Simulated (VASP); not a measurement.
A run of VASP 6.6.1:

INCAR

```
SYSTEM = As
ALGO     = Normal         ! electronic algorithm
DIPOL    = 0.5 0.5 0.500
EDIFF    = 1E-6           ! SCF threshold, eV
ENCUT    = 400            ! plane-wave cutoff, eV
GGA      = PE             ! functional
GGA_COMPAT= .FALSE.      
IDIPOL   = 3            
ISIF     = 2              ! what is computed and relaxed
ISMEAR   = 0              ! smearing method
LASPH    = .TRUE.         ! aspherical terms in the spheres
LCHARG   = .FALSE.        ! write CHGCAR
LDIPOL   = .TRUE.       
LREAL    = .FALSE.        ! projectors in reciprocal space
LWAVE    = .FALSE.        ! write WAVECAR
NBANDS   = 12             ! bands
NELM     = 120            ! most SCF steps
NELMDL   = -8           
PREC     = Accurate       ! precision mode
SIGMA    = 0.02           ! smearing width, eV
```

The input KPOINTS:

```
k-points
0
G
  12 12 1
  0 0 0
```

Contents of POSCAR:

```
As
1.0
    3.7615937970      0.0000000000      0.0000000000
   -1.8807968990      3.2576357870      0.0000000000
    0.0000000000      0.0000000000     22.7024271000
As
2
Direct
    0.3333333333      0.6666666667      0.4702407689
    0.6666666667      0.3333333333      0.5297592311
```

Potentials or basis: VASP PAW PBE potentials, release 64 (As).

The run is started by

```sh
$ cat potpaw_PBE.64/As/POTCAR > POTCAR
$ mpirun -np 1 vasp_std > vasp.out
```

Hardware: 1 thread of Intel Xeon 8481C (shared host).

Question: Estimate the wall time of this run.

Answer: It took 61 s on 1 thread of Intel Xeon 8481C (shared host), peak memory 0.31 GiB. Counts: scf iterations 21, k points 19.
